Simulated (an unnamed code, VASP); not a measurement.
## One calculation of InP, two programs

File INCAR:

```
SYSTEM = InP
PREC = Accurate ; ENCUT = 500
EDIFF = 1E-6 ; ISMEAR = 0
SIGMA = 0.1 ; LREAL = .FALSE.
LASPH = .TRUE. ; NELM = 120
ALGO = Normal ; ISIF = 2
LWAVE = .FALSE. ; LCHARG = .FALSE.
GGA = PE ; NBANDS = 16
GGA_COMPAT = .FALSE.
```

Contents of KPOINTS:

```
regular mesh
0
G
  12 12 12
  0 0 0
```

File POSCAR:

```
InP
1.0
    0.0000000000      2.9168964000      2.9597214000
    2.9597214000      0.0000000000      2.9597214000
    2.9597214000      2.9168964000      0.0000000000
In P
1 1
Direct
    0.0000000000      0.0000000000      0.0000000000
    0.5000000000      0.5000000000      0.5000000000
```

Input for the unnamed code:

```yaml
crystal:
  lattice:
    - [0.0, 2.9168964, 2.9597214]
    - [2.9597214, 0.0, 2.9597214]
    - [2.9597214, 2.9168964, 0.0]
  atoms:
    - { symbol: In, position: [0.0, 0.0, 0.0] }
    - { symbol: P, position: [0.5, 0.5, 0.5] }
basis:
  ecutwfc: 420
kpoints:
  mp_grid: { grid: [12, 12, 12] }
hamiltonian:
  xc: pbe
scf:
  occupations: { method: gaussian, width: 0.1 }
output:
  forces: true
  stress: true
  eigenvalues: true
```

Alike in both runs: task single point; functional PBE; k mesh 12 × 12 × 12; occupations gaussian, width 0.1 eV; no spin polarisation.

|  | VASP | unnamed code |
| --- | --- | --- |
| version | VASP 6.6.1 | unnamed code |
| potentials or method | VASP PAW PBE potentials, release 64 (In_d, P) | scalar-relativistic, plane waves, PAW |
| plane-wave cutoff (eV) | 500 | 420 |
| valence electrons in the cell | 18 | 18 |

```csv
,VASP,unnamed code,unnamed code less VASP
gap on the k mesh at the Fermi level (eV),none,none,-
pressure (GPa),-8.6,-8.6,+0.03
"traceless stress, the component that is largest in VASP (GPa)",0.24,0.24,+0.001
```

A gap of «none» marks a metal or a gap that the smearing closes.
